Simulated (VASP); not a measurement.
Here is a VASP 6.6.1 calculation.

File INCAR:

```
PREC = Accurate
ENCUT = 600
EDIFF = 1E-6
ISMEAR = 0
SIGMA = 0.01
LREAL = False
LASPH = True
NELM = 200
ALGO = Normal
ISIF = 2
LWAVE = False
LCHARG = False
ISPIN = 2
MAGMOM = 2 -2 0 0
LORBIT = 11
LMAXMIX = 4
GGA = PE
NBANDS = 28
GGA_COMPAT = False
```

File KPOINTS:

```
Automatic mesh
0
Gamma
  4 4 4
```

The input POSCAR:

```
NiO
1.0
    4.1700000000      2.0850000000      2.0850000000
    2.0850000000      4.1700000000      2.0850000000
    2.0850000000      2.0850000000      4.1700000000
Ni O
2 2
Direct
    0.0000000000      0.0000000000      0.0000000000
    0.5000000000      0.5000000000      0.5000000000
    0.2479232005      0.2479232005      0.2479232005
    0.7520767995      0.7520767995      0.7520767995
```

Potentials or basis: VASP PAW PBE potentials, release 64 (Ni, O).

Run with:

```bash
$ cat potpaw_PBE.64/Ni/POTCAR potpaw_PBE.64/O/POTCAR > POTCAR
$ mpirun -np 1 vasp_std > vasp.out
```

Q: What does it give for the net moment?

A: 0.00 μB per cell.

Q: Estimate the band gap on the k mesh.

A: 0.86 eV.

Q: Estimate the largest force.

A: 0.342 eV/Å.

Q: Estimate the pressure.

A: 3.4 GPa.

Forces on the atoms (eV/Å):
```
Ni   0.000  0.000  0.000
Ni   0.000  0.000  0.000
O    0.197  0.197  0.197
O   -0.197 -0.197 -0.197
```

Caveat: the k points lie up to 0.62 Å⁻¹ apart. A k mesh can miss the band edges.

The PBE single point behind this (4 atoms in its input) needed 1.7 min of wall time on one MPI rank of Intel Xeon 8481C. The host was shared with other jobs.
